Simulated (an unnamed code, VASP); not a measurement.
**Two plane-wave programs on Be4Se3**

INCAR

```
ALGO = Normal ; EDIFF = 1E-6
EDIFFG = -0.025 ; ENCUT = 600
GGA = PE ; IBRION = 2
ISIF = 3 ; ISMEAR = 0
LASPH = True ; LCHARG = False
LREAL = False ; LWAVE = False
NELM = 100 ; NSW = 80
PREC = Accurate ; SIGMA = 0.1
```

File KPOINTS:

```
k-points
0
Gamma
  4 4 2
```

POSCAR

```
Be4Se3
1.0
    2.5224238352     -2.5729692200     -0.0597414163
    2.5565155557      2.6067535124     -0.0310640872
   -1.4162545012      0.0456710469      9.5551203788
Be Se
4 3
Direct
    0.0545815782      0.6420702867      0.9078332656
    1.0114003678      0.4911430794      0.3595273594
    0.5057970351      0.0484209454      0.6457615458
    0.3385548083      0.8756023331      0.0944598478
    0.6011732027      0.4967141101      0.7863918336
   -0.0021780208      0.9915956969      0.4784709622
    0.4886113771      0.4565132000      0.2275551856
```

Input for the unnamed code:

```yaml
crystal:
  lattice:
    - [2.5224238352, -2.57296922, -0.0597414163]
    - [2.5565155557, 2.6067535124, -0.0310640872]
    - [-1.4162545012, 0.0456710469, 9.5551203788]
  atoms:
    - { symbol: Be, position: [0.0545815782, 0.6420702867, 0.9078332656] }
    - { symbol: Be, position: [1.0114003678, 0.4911430794, 0.3595273594] }
    - { symbol: Be, position: [0.5057970351, 0.0484209454, 0.6457615458] }
    - { symbol: Be, position: [0.3385548083, 0.8756023331, 0.0944598478] }
    - { symbol: Se, position: [0.6011732027, 0.4967141101, 0.7863918336] }
    - { symbol: Se, position: [-0.0021780208, 0.9915956969, 0.4784709622] }
    - { symbol: Se, position: [0.4886113771, 0.4565132, 0.2275551856] }
basis:
  ecutwfc: 420
kpoints:
  mp_grid: { grid: [4, 4, 2] }
hamiltonian:
  xc: pbe
scf:
  occupations: { method: gaussian, width: 0.1 }
  lower_state_search: "off"
output:
  forces: true
  stress: true
  eigenvalues: true
relax:
  adjacent_minimum: "off"
  f_tol: 0.025
  max_steps: 60
  cell: { stress_tol: 0.25 }
```

Change from the starting cell: cell x1, atoms moved at random (sigma 0.15 Å) and cell strained at random (1.5 %), then relaxed without symmetry.

Alike in both runs: task relaxation of cell and atoms; functional PBE; k mesh 4 × 4 × 2; occupations gaussian, width 0.1 eV; no spin polarisation.

|  | VASP | unnamed code |
| --- | --- | --- |
| version | VASP 6.6.1 | unnamed code |
| potentials or method | VASP PAW PBE potentials, release 64 (Be, Se) | scalar-relativistic, plane waves, PAW |
| plane-wave cutoff (eV) | 600 | 420 |
| valence electrons in the cell | 26 | 56 |

VASP gave:

| Quantity | Value |
| --- | --- |
| gap on the k mesh at the Fermi level, each at its own relaxed structure (eV) | 0.59 |
| relaxed volume (Å³/atom) | 18.19 |
| relaxed length of the cell vector where the two differ most in proportion (Å) | 3.638 |

Which values does the unnamed code return?

gap on the k mesh at the Fermi level, each at its own relaxed structure (eV): 0.59; relaxed volume (Å³/atom): 18.18; relaxed length of the cell vector where the two differ most in proportion (Å): 3.634.

VASP's potentials hold 26 valence electrons a cell and the unnamed code's 56, so a difference there can come from the potentials and not from the codes.

The k mesh is coarse, so the values compare programs but aren't converged.

Run times:

- unnamed code: 47 s of wall time on 1 thread of an Intel Xeon Platinum 8259CL (Skylake/Cascade Lake), started by `dft run input.yaml --threads 1 --pin off --max-ram 2560MiB --backend cpu --events-out ev --progress --plain --runs-dir out`.

Each run was timed once on a shared host, so it is rough. The unnamed code's time covers its whole relaxation, of 6 steps. The unnamed code was a development build. These times show the scale of the cost.
